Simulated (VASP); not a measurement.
Here is a VASP 6.6.1 calculation.

INCAR

```
PREC = Accurate
ENCUT = 400
EDIFF = 1E-6
ISMEAR = 1
SIGMA = 0.1
LREAL = F
LASPH = T
NELM = 120
ALGO = Normal
ISIF = 2
LWAVE = F
LCHARG = F
GGA = PE
NBANDS = 26
GGA_COMPAT = F
```

The input KPOINTS:

```
Automatic mesh
0
Gamma
  14 14 5
```

Contents of POSCAR:

```
Al
1.0
    2.8572956450      0.0000000000      0.0000000000
   -1.4286477722      4.7382886799      0.0000000000
    0.0000000000      0.0000000000     12.6660400756
Al
10
Direct
    0.0000000000      0.0000000000      0.0000000000
    0.2727270000      0.5454550000      0.1057139411
    0.5454550000      0.0909090000      0.2019045677
    0.8181820000      0.6363640000      0.2980952736
    0.0909090000      0.1818180000      0.3942859002
    0.3636360000      0.7272730000      0.4999998413
    0.0909090000      0.1818180000      0.6057137823
    0.8181820000      0.6363640000      0.7019044089
    0.5454550000      0.0909090000      0.7980951149
    0.2727270000      0.5454550000      0.8942857415
```

Potentials or basis: VASP PAW PBE potentials, release 64 (Al).

Run with:

```bash
$ cat potpaw_PBE.64/Al/POTCAR > POTCAR
$ mpirun -np 1 vasp_std > vasp.out
```

Problem. Predict the band gap on the k mesh.

Solution. Zero (bands 15 and 16 overlap by 4.62 eV).

Problem. Estimate the largest force.

Solution. 0.193 eV/Å.

Problem. Estimate the pressure.

Solution. -1.3 GPa.

Forces in eV/Å, atoms in the order of the input:
```
Al   0.000  0.115  0.000
Al   0.000 -0.041  0.144
Al   0.000 -0.013 -0.193
Al   0.000  0.013  0.193
Al   0.000  0.041 -0.144
Al   0.000 -0.115  0.000
Al   0.000  0.041  0.144
Al   0.000  0.013 -0.193
Al   0.000 -0.013  0.193
Al   0.000 -0.041 -0.144
```

The PBE single point behind this (10 atoms in its input) took 7.4 min of wall time on one MPI rank of virtual AMD Turin. The host was shared, so the time is rough.
